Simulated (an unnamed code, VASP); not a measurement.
## Ca3As: VASP beside the unnamed code

```
Ca As
1.0
     5.15252    0.00000    0.00000
    -2.57626    4.46221    0.00000
     0.00000    0.00000    4.05176
Ca As
3 1
Direct
  0.50000 0.00000 0.00000
  0.00000 0.50000 0.00000
  0.50000 0.50000 0.00000
  0.00000 0.00000 0.50000
```

Alike in both runs: task relaxation of cell and atoms; functional PBE; k mesh 6 × 6 × 4; occupations gaussian, width 0.1 eV; no spin polarisation.

|  | VASP | unnamed code |
| --- | --- | --- |
| version | VASP 6.6.1 | unnamed code |
| potentials or method | VASP PAW PBE potentials, release 64 (Ca_sv, As), cutoff 600 eV | scalar-relativistic, plane waves, PAW |
| valence electrons in the cell | 35 | 45 |

|  | VASP | unnamed code | unnamed code less VASP |
| --- | --- | --- | --- |
| gap on the k mesh at the Fermi level, each at its own relaxed structure (eV) | none | none | - |
| relaxed volume (Å³/atom) | 29.51 | 29.45 | -0.056 |
| relaxed length of the cell vector where the two differ most in proportion (Å) | 3.319 | 3.315 | -0.0040 |

A gap of «none» marks a metal or a gap that the smearing closes. VASP's potentials hold 35 valence electrons a cell and the unnamed code's 45, so a difference there can come from the potentials and not from the codes.

The k mesh is coarse, so the values compare programs but aren't converged. Noted on VASP's run: the volume moved by over 15 %.

How long it took:

|  | VASP | unnamed code |
| --- | --- | --- |
| wall time | not given | 50 s |
| run on | 1 core | 1 thread |
| processor | Intel Xeon 8259CL | Arm Neoverse V1 |
| launch command | `mpirun -np 1 vasp_std > vasp.out` | `dft run input.yaml --threads 1 --pin off --max-ram 2560MiB --backend cpu --events-out ev --progress --plain --runs-dir out` |

Each run was timed once on a shared host, so it is rough. The unnamed code's time covers its whole relaxation, of 12 steps. The unnamed code was a development build.
